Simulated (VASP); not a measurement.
A run of VASP 6.6.1 is set up as follows.

The input INCAR:

```
SYSTEM = Al2Cu
PREC     = Accurate       ! precision mode
ENCUT    = 520            ! plane-wave cutoff, eV
EDIFF    = 1E-6           ! SCF threshold, eV
ISMEAR   = 0              ! smearing method
SIGMA    = 0.15           ! smearing width, eV
LREAL    = .FALSE.        ! projectors in reciprocal space
LASPH    = .TRUE.         ! aspherical terms in the spheres
NELM     = 100            ! most SCF steps
ALGO     = Fast           ! electronic algorithm
ISIF     = 2              ! what is computed and relaxed
LWAVE    = .FALSE.        ! write WAVECAR
LCHARG   = .FALSE.        ! write CHGCAR
GGA      = CA             ! functional
NBANDS   = 16             ! bands
```

Contents of KPOINTS:

```
Automatic mesh
0
G
  14 14 14
  0 0 0
```

Contents of POSCAR:

```
Al2Cu
1.0
   -1.9546528322      1.9546528322      2.9011648577
    1.9546528322     -1.9546528322      2.9011648577
    2.0079770364      2.0079770364     -2.9011648577
Al Cu
2 1
Direct
    0.7500000000      0.2500000000      0.5000000000
    0.2500000000      0.7500000000      0.5000000000
    0.5000000000      0.5000000000      0.0000000000
```

Potentials or basis: VASP PAW LDA potentials, release 64 (Al, Cu).

Launch:

```sh
$ cat potpaw_LDA.64/Al/POTCAR potpaw_LDA.64/Cu/POTCAR > POTCAR
$ mpirun -np 1 vasp_std > vasp.out
```

Question: Estimate the pressure.

Answer: 0.5 GPa.

Question: Estimate the band gap on the k mesh.

Answer: Zero (an odd number of electrons rules out a gap without spin polarisation).

Stress tensor (GPa, compression positive):
```
 1.74 -1.69  0.00
-1.69  1.74  0.00
 0.00  0.00 -1.90
```

Caveat: the cell differs from its parent crystal (strain +e along x and -e along y -0.0133, strain +e along z and -e/2 along x and y +0.0233).

Run time: the LDA single point behind this (3 atoms in its input) needed 5.8 min of wall time on one MPI rank of Intel Xeon Platinum 8488C (Sapphire Rapids). The host was shared, so the time is rough.
